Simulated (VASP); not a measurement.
Crystal: CdF2.

```
Cd F
1.0
     0.00000    2.70000    2.70000
     2.70000    0.00000    2.70000
     2.70000    2.70000    0.00000
Cd F
1 2
Cartesian
  0.0000 0.0000 0.0000
  1.3500 1.3500 1.3500
  4.0500 4.0500 4.0500
```

| Property | Result |
| --- | --- |
| Program | VASP 6.6.1 |
| Task | relaxation of cell and atoms |
| Functional | PBE |
| Dispersion | D3(BJ) |
| Potentials or basis | VASP PAW PBE potentials, release 64 (Cd, F) |
| Cutoff | 600 eV |
| k mesh | 8 × 8 × 8 |
| Occupations | gaussian, width 0.02 eV |
| Spin | no spin polarisation |

At the start: pressure 3.1 GPa; volume 13.12 Å³/atom.

Problem. Where does the relaxation end?

Solution. Over 3 steps the energy falls by 3.8 meV/atom and the volume is 13.52 Å³/atom (+3.0 %); space group Fm-3m (No. 225, to 0.1 Å) before and after.

The path:
```
step  energy change (eV)  largest force (eV/Å)  pressure (GPa)  volume (Å³)
   1              0.0000                0.0000            3.14        39.37
   2             -0.0106                0.0000           -0.72        40.85
   3             -0.0113                0.0000            0.00        40.55
```

Final structure:
```xyz
3
Lattice="0.0000 2.7267 2.7267 2.7267 0.0000 2.7267 2.7267 2.7267 0.0000" Properties=species:S:1:pos:R:3 pbc="T T T"
Cd    0.0000    0.0000    0.0000
F     1.3634    1.3634    1.3634
F     4.0901    4.0901    4.0901
```

Cost: the PBE+D3(BJ) cell relaxation behind this (3 atoms in its input) needed 47 s of wall time on one MPI rank of Intel Xeon 8481C. Command: `mpirun -np 1 vasp_std > vasp.out`. The host was shared, so the time is rough.
